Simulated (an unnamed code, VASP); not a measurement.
## One calculation of TiAl, two programs

The input INCAR:

```
SYSTEM = TiAl
PREC = Accurate ; ENCUT = 520
EDIFF = 1E-7 ; ISMEAR = 0
SIGMA = 0.15 ; LREAL = .FALSE.
LASPH = .TRUE. ; NELM = 100
ALGO = Fast ; ISIF = 2
LWAVE = .FALSE. ; LCHARG = .FALSE.
GGA = PE ; NBANDS = 14
```

Contents of KPOINTS:

```
Automatic mesh
0
G
  18 18 10
  0 0 0
```

File POSCAR:

```
TiAl
1.0
    2.8571984850      0.0000000000      0.0000000000
   -1.4285992425      2.4744064717      0.0000000000
    0.0000000000      0.0000000000      4.6099997294
Ti Al
1 1
Direct
    0.0000000000      0.0000000000      0.0225539627
    0.3333333333      0.6666666667      0.4599878068
```

Input for the unnamed code:

```yaml
crystal:
  lattice:
    - [2.857198485, 0.0, 0.0]
    - [-1.4285992425, 2.4744064717, 0.0]
    - [0.0, 0.0, 4.6099997294]
  atoms:
    - { symbol: Ti, position: [0.0, 0.0, 0.0225539627] }
    - { symbol: Al, position: [0.3333333333, 0.6666666667, 0.4599878068] }
basis:
  ecutwfc: 520.0
kpoints:
  mp_grid: { grid: [18, 18, 10] }
hamiltonian:
  xc: pbe
scf:
  occupations: { method: gaussian, width: 0.15 }
output:
  forces: true
  stress: true
  eigenvalues: true
  write_density: true
  write_potential: true
  elf: true
  volumetric_format: npy
```

Change from the starting cell: mode 6 frozen in at -0.186 Å, equal normal strain along x, y and z -0.0083.

Alike in both runs: task single point; functional PBE; k mesh 18 × 18 × 10; occupations gaussian, width 0.15 eV; no spin polarisation.

|  | VASP | unnamed code |
| --- | --- | --- |
| version | VASP 6.6.1 | unnamed code |
| potentials or method | VASP PAW PBE potentials, release 64 (Ti_sv, Al) | scalar-relativistic, plane waves, PAW |
| plane-wave cutoff (eV) | 520 | 520 |
| valence electrons in the cell | 15 | 15 |

|  | VASP | unnamed code | unnamed code less VASP |
| --- | --- | --- | --- |
| gap on the k mesh at the Fermi level (eV) | none | none | - |
| pressure (GPa) | 7.0 | 7.1 | +0.16 |
| traceless stress, the component that is largest in VASP (GPa) | 3.09 | 3.05 | -0.039 |
| rms of the force components (eV/Å) | 1.376 | 1.375 | -0.0008 |

Atom by atom the forces differ by 0.001 eV/Å (rms over components). A gap of «none» marks a metal or a gap that the smearing closes. The functional is the same, so the differences come from potentials, cutoffs and numerics.

How long it took:

|  | unnamed code | VASP |
| --- | --- | --- |
| wall time | 21 s | not given |
| run on | 1 thread | 1 core |
| processor | Arm Neoverse V1 | AMD EPYC 9R45 (Zen 5) |
| launch command | `dft run input.yaml --threads 1 --pin off --max-ram 2048MiB --backend cpu --events-out ev --progress --plain --runs-dir out` | `mpirun -np 1 vasp_std > vasp.out` |

Each time is that of a single run on a host shared with other jobs, which can slow it. A time includes anything else that the run computed. The unnamed code was a development build.
